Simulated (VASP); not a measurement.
# ZrSe2 in VASP: single point with revPBE+D3(BJ)

Aim: the single point of ZrSe2 with revPBE+D3(BJ).

Program: VASP 6.6.1. These are calculated values, not measurements. Logs are shortened: lines on timing, memory, paths and dates and some standing lists are left out, and cuts for length are marked.

## Step 1: The cell of the first run

The cell holds a slab with vacuum, 3 atoms: a = 3.777 Å, b = 3.777 Å, c = 24.540 Å, α = 90.00°, β = 90.00°, γ = 120.00°.

## Step 2: Single point, revPBE+D3(BJ)

Contents of INCAR:

```
PREC = Accurate
ENCUT = 400
EDIFF = 1E-6
ISMEAR = 0
SIGMA = 0.04
LREAL = False
LASPH = True
NELM = 120
ALGO = Normal
ISIF = 2
LWAVE = False
LCHARG = True
LDIPOL = True
IDIPOL = 3
DIPOL = 0.5 0.5 0.624
GGA = RE
IVDW = 12
LELF = True
LVHAR = True
LVACPOTAV = True
NBANDS = 19
GGA_COMPAT = False
NELMDL = -8
```

Contents of KPOINTS:

```
regular mesh
0
Gamma
  12 12 1
```

Contents of POSCAR:

```
ZrSe2
1.0
    3.7767763056      0.0000000000      0.0000000000
   -1.8883881528      3.2707842251      0.0000000000
    0.0000000000      0.0000000000     24.5400000000
Se Zr
2 1
Direct
    0.0000000000      0.0000000000      0.5590733709
    0.3333333333      0.6666666667      0.6881226623
    0.6666666667      0.3333333333      0.6235439128
```

Potentials or basis: VASP PAW PBE potentials, release 64 (Se, Zr_sv).

Launch:

```
$ cat potpaw_PBE.64/Se/POTCAR potpaw_PBE.64/Zr_sv/POTCAR > POTCAR
$ mpirun -np 1 vasp_std > vasp.out
```

OUTCAR:

```text
PREC = Accurate
   ENCUT = 400
   EDIFF = 1E-6
   ISMEAR = 0
   LREAL = False
   LASPH = True
   NELM = 120
   ISIF = 2
   GGA = RE
   IVDW = 12
   NELMDL = -8
 IVDW          = 12

 ion  position               nearest neighbor table
   1  0.000  0.000  0.559-   3 2.69   3 2.69   3 2.69
   2  0.333  0.667  0.688-   3 2.70   3 2.70   3 2.70
   3  0.667  0.333  0.624-   1 2.69   1 2.69   1 2.69   2 2.70   2 2.70   2 2.70

  LATTYP: Found a hexagonal cell.
 ALAT       =     3.7767763056
 C/A-ratio  =     6.4976048392

  Lattice vectors:

 A1 = (   3.7767763056,   0.0000000000,   0.0000000000)
 A2 = (  -1.8883881528,   3.2707842251,   0.0000000000)
 A3 = (   0.0000000000,   0.0000000000,  24.5400000000)

Analysis of symmetry for initial positions (statically):
=====================================================================
 Subroutine PRICEL returns:
 Original cell was already a primitive cell.

 Routine SETGRP: Setting up the symmetry group for a
 hexagonal supercell.

 Subroutine GETGRP returns: Found  6 space group operations
 (whereof  6 operations were pure point group operations)
 out of a pool of 24 trial point group operations.

The static configuration has the point symmetry C_3v.

Analysis of symmetry for dynamics (positions and initial velocities):
=====================================================================
 Subroutine PRICEL returns:
 Original cell was already a primitive cell.

 Routine SETGRP: Setting up the symmetry group for a
 hexagonal supercell.

 Subroutine GETGRP returns: Found  6 space group operations
 (whereof  6 operations were pure point group operations)
 out of a pool of 24 trial point group operations.

The dynamic configuration has the point symmetry C_3v.

 Subroutine INISYM returns: Found  6 space group operations
 (whereof  6 operations are pure point group operations),
 and found     1 'primitive' translations

----------------------------------------------------------------------------------------

                                     Primitive cell

  volume of cell :     303.1431

  direct lattice vectors                    reciprocal lattice vectors
     3.776776306  0.000000000  0.000000000     0.264776073  0.152868537  0.000000000
    -1.888388153  3.270784225  0.000000000     0.000000000  0.305737074  0.000000000
     0.000000000  0.000000000 24.540000000     0.000000000  0.000000000  0.040749796

  length of vectors
     3.776776306  3.776776306 24.540000000     0.305737074  0.305737074  0.040749796

  position of ions in fractional coordinates (direct lattice)
     0.000000000  0.000000000  0.559073371
     0.333333333  0.666666667  0.688122662
     0.666666667  0.333333333  0.623543913

  ion indices of the primitive-cell ions
   primitive index   ion index
                 1           1
                 2           2
                 3           3

----------------------------------------------------------------------------------------

 KPOINTS: regular mesh

Automatic generation of k-mesh.
 Grid dimensions read from file:
 generate k-points for:   12   12    1

 Generating k-lattice:

  Cartesian coordinates                     Fractional coordinates (reciprocal lattice)
     0.022064673  0.012739045  0.000000000     0.083333333  0.000000000  0.000000000
     0.000000000  0.025478090  0.000000000     0.000000000  0.083333333  0.000000000
     0.000000000  0.000000000  0.040749796     0.000000000  0.000000000  1.000000000

  Length of vectors
     0.025478090  0.025478090  0.040749796

  Shift w.r.t. Gamma in fractional coordinates (k-lattice)
     0.000000000  0.000000000  0.000000000

 Subroutine IBZKPT returns following result:
 ===========================================

 Found     19 irreducible k-points:

 Following reciprocal coordinates:
            Coordinates               Weight
  0.000000  0.000000  0.000000      1.000000
  0.083333  0.000000  0.000000      6.000000
  0.166667  0.000000  0.000000      6.000000
  0.250000  0.000000  0.000000      6.000000
  0.333333  0.000000  0.000000      6.000000
  0.416667  0.000000  0.000000      6.000000
[... 11 lines left out ...]
  0.333333  0.250000  0.000000     12.000000
  0.333333  0.333333  0.000000      2.000000
   k-points           NKPTS =     19   k-points in BZ     NKDIM =     19   number of bands    NBANDS=     19
   number of dos      NEDOS =    301   number of ions     NIONS =      3
   total plane-waves  NPLWV = 125440
   dimension x,y,z NGX =    28 NGY =   28 NGZ =  160
   dimension x,y,z NGXF=    56 NGYF=   56 NGZF=  320
   ions per type =               2   1
   NGX,Y,Z   is equivalent  to a cutoff of  12.33, 12.33, 10.84 a.u.
   NGXF,Y,Z  is equivalent  to a cutoff of  24.65, 24.65, 21.68 a.u.
 SYSTEM =  unknown system
   PREC   = accura    normal or accurate (medium, high low for compatibility)
   ISTART =      0    job   : 0-new  1-cont  2-samecut
   ICHARG =      2    charge: 1-file 2-atom 10-const
   ISPIN  =      1    spin polarized calculation?
   LNONCOLLINEAR =      F non collinear calculations
   LSORBIT =      F    spin-orbit coupling
   LASPH  =      T    aspherical Exc in radial PAW
   ENCUT  =  400.0 eV  29.40 Ry    5.42 a.u.   6.16  6.16 40.02*2*pi/ulx,y,z
   NELM   =    120;   NELMIN=  2; NELMDL= -8     # of ELM steps
   EDIFF  = 0.1E-05   stopping-criterion for ELM
   LREAL  =      F    real-space projection
   EDIFFG = 0.1E-04   stopping-criterion for IOM
   NSW    =      0    number of steps for IOM
   IBRION =     -1    ionic relax: 0-MD 1-quasi-New 2-CG
   NFREE  =      0    steps in history (QN), initial steepest desc. (CG)
   ISIF   =      2    stress and relaxation
   ISYM   =      2    0-nonsym 1-usesym 2-fastsym
   POTIM  = 0.5000    time-step for ionic-motion
   TEBEG  =    0.0;   TEEND  =   0.0 temperature during run
   PSTRESS=    0.0 pullay stress
   NELECT =      24.0000    total number of electrons
   NUPDOWN=      -1.0000    fix difference up-down
   EMIN   =  10.00;   EMAX   =-10.00  energy-range for DOS
   EFERMI =   0.00;   METHOD = LEGACY
   ISMEAR =     0;   SIGMA  =   0.04  broadening in eV -4-tet -1-fermi 0-gaus
   EFERMI_NEDOS =   21; number of points for ismear=-14 and -15
   IALGO  =     38    algorithm
   IMIX   =      4    mixing-type and parameters
     AMIX     =   0.40;   BMIX     =  1.00
     AMIX_MAG =   1.60;   BMIX_MAG =  1.00
  volume/ion in A,a.u.               =     101.05       681.90
  Fermi-wavevector in a.u.,A,eV,Ry     =   0.702958  1.328398  6.723317  0.494150
  Thomas-Fermi vector in A             =   1.787798
   LORBIT       =      0    0 simple, 1 ext, 2 COOP (PROOUT), +10 PAW based schemes
   GGA     = RE    functional components
   LHFCALC =     F    Hartree Fock is set to
   AEXX    =    0.0000 exact exchange contribution
   IVDW    =    12    specifies the selected vdW correction
   LEPSILON=     F    determine dielectric tensor
   LRPA    =     F    only Hartree local field effects (RPA)
 non-spin polarized calculation
 Gauss-broadening in eV      SIGMA  =   0.04
  energy-cutoff  :      400.00
  volume of cell :      303.14
 maximum number of plane-waves:      5556
 NGX is ok and might be reduce to    28
   NGX = 13   NGY = 13   NGZ = 81

 dipolmoment           0.000000      0.000000     -0.000001 electrons x Angstroem

 number of electron      23.9999998 magnetization

 dipolmoment           0.000000      0.000000      0.000434 electrons x Angstroem

 Free energy of the ion-electron system (eV)
  ---------------------------------------------------
  ext. energy  EPLUGINS =         0.00000000
  ---------------------------------------------------
  free energy    TOTEN  =       -18.75064487 eV

  energy without entropy =      -18.75064487  energy(sigma->0) =      -18.75064487

 E-fermi :  -2.7245     XC(G=0):  -2.8156

 val. band max:       -3.0117728886   @ k =   0.0000   0.0000   0.0000
 cond. band min:      -2.5274253382   @ k =   0.5000   0.0000   0.0000
 fundamental gap:      0.4843475504
 Fermi energy:        -2.7245049997

 k-point     1 :       0.0000    0.0000    0.0000
  band No.  band energies     occupation
      1     -52.4776      2.00000
      2     -30.5169      2.00000
      3     -30.4061      2.00000
      4     -30.4061      2.00000
      5     -15.9572      2.00000
      6     -15.0693      2.00000
[... 11 lines left out ...]
     18       1.5249      0.00000
     19       2.1101      0.00000

 k-point     2 :       0.0833    0.0000    0.0000
  band No.  band energies     occupation
      1     -52.4767      2.00000
      2     -30.5139      2.00000
      3     -30.4188      2.00000
      4     -30.4088      2.00000
      5     -15.8956      2.00000
      6     -15.0668      2.00000
[... 11 lines left out ...]
     18       1.7635      0.00000
     19       2.2339      0.00000

 k-point     3 :       0.1667    0.0000    0.0000
  band No.  band energies     occupation
      1     -52.4744      2.00000
      2     -30.5059      2.00000
      3     -30.4534      2.00000
      4     -30.4163      2.00000
      5     -15.7236      2.00000
      6     -15.0587      2.00000
[... 11 lines left out ...]
     18       2.2664      0.00000
     19       2.5675      0.00000

 k-point     4 :       0.2500    0.0000    0.0000
  band No.  band energies     occupation
      1     -52.4713      2.00000
      2     -30.5027      2.00000
      3     -30.4923      2.00000
      4     -30.4265      2.00000
      5     -15.4825      2.00000
      6     -15.0401      2.00000
[... 297 lines left out ...]
     18       4.1121      0.00000
     19       4.1369      0.00000

 k-point    18 :       0.3333    0.2500    0.0000
  band No.  band energies     occupation
      1     -52.4638      2.00000
      2     -30.5579      2.00000
      3     -30.5033      2.00000
      4     -30.4680      2.00000
      5     -14.9674      2.00000
      6     -14.8671      2.00000
[... 11 lines left out ...]
     18       4.1992      0.00000
     19       4.3291      0.00000

 k-point    19 :       0.3333    0.3333    0.0000
  band No.  band energies     occupation
      1     -52.4633      2.00000
      2     -30.5344      2.00000
      3     -30.5343      2.00000
      4     -30.4668      2.00000
      5     -14.9009      2.00000
      6     -14.8930      2.00000
[... 11 lines left out ...]
     18       4.3585      0.00000
     19       4.8995      0.00000

------------------------ aborting loop because EDIFF is reached ----------------------------------------

 Edisp (eV)   -1.57442

 E8    (eV) :    -1.1529

  FORCE on cell =-STRESS in cart. coord.  units (eV):
  Direction    XX          YY          ZZ          XY          YZ          ZX
  --------------------------------------------------------------------------------------
  -------------------------------------------------------------------------------------
  Total      -0.50585    -0.50585     0.14919     0.00000     0.00000    -0.00000
  in kB      -2.67353    -2.67353     0.78850     0.00000     0.00000    -0.00000
  external pressure =       -1.52 kB  Pullay stress =        0.00 kB

 VOLUME and BASIS-vectors are now :
 -----------------------------------------------------------------------------
  energy-cutoff  :      400.00
  volume of cell :      303.14
      direct lattice vectors                 reciprocal lattice vectors
     3.776776306  0.000000000  0.000000000     0.264776073  0.152868537  0.000000000
    -1.888388153  3.270784225  0.000000000     0.000000000  0.305737074  0.000000000
     0.000000000  0.000000000 24.540000000     0.000000000  0.000000000  0.040749796

 POSITION                                       TOTAL-FORCE (eV/Angst)
 -----------------------------------------------------------------------------------
      0.00000      0.00000     13.71966         0.000000      0.000000     -0.070154
     -0.00000      2.18052     16.88653         0.000000     -0.000000      0.051641
      1.88839      1.09026     15.30177        -0.000000      0.000000      0.018513
 -----------------------------------------------------------------------------------
    total drift:                               -0.000000      0.000000     -0.000052

  FREE ENERGIE OF THE ION-ELECTRON SYSTEM (eV)
  ---------------------------------------------------
  free  energy   TOTEN  =       -20.3250630378 eV

  energy  without entropy=      -20.3250630378  energy(sigma->0) =      -20.32506304

 vacuum level on the upper side and lower side of the slab         2.492         2.485
```

Wall time 2.7 min (1 thread of Intel Xeon 8481C, shared host); peak memory 0.36 GiB.

Results:

| Quantity | Value |
| --- | --- |
| Free energy | -20.3251 eV |
| Largest force | 0.070 eV/Å |
| Band gap on the k mesh | 0.48 eV (least direct gap 1.14 eV) |
| Dispersion energy per atom | -0.525 eV |

Forces in eV/Å, atoms in the order of the input:
```
Se   0.000  0.000 -0.070
Se   0.000  0.000  0.052
Zr   0.000  0.000  0.019
```

Levels at points of the mesh, in eV from the valence-band top:
```csv
k point,band 8,band 9,band 10,band 11,band 12,band 13,band 14,band 15,band 16,band 17
"(0.00, 0.00, 0.00)",-2.51,-2.51,-1.15,0.00,0.00,1.14,1.14,1.72,4.51,4.51
"(0.50, 0.00, 0.00)",-3.16,-2.56,-2.45,-1.51,-1.05,0.48,2.65,3.02,4.78,5.34
```

Caveat: semilocal functionals underestimate gaps, and a narrow one can read as zero; the PAW data sets were made with another functional, which shifts forces and pressure a little.
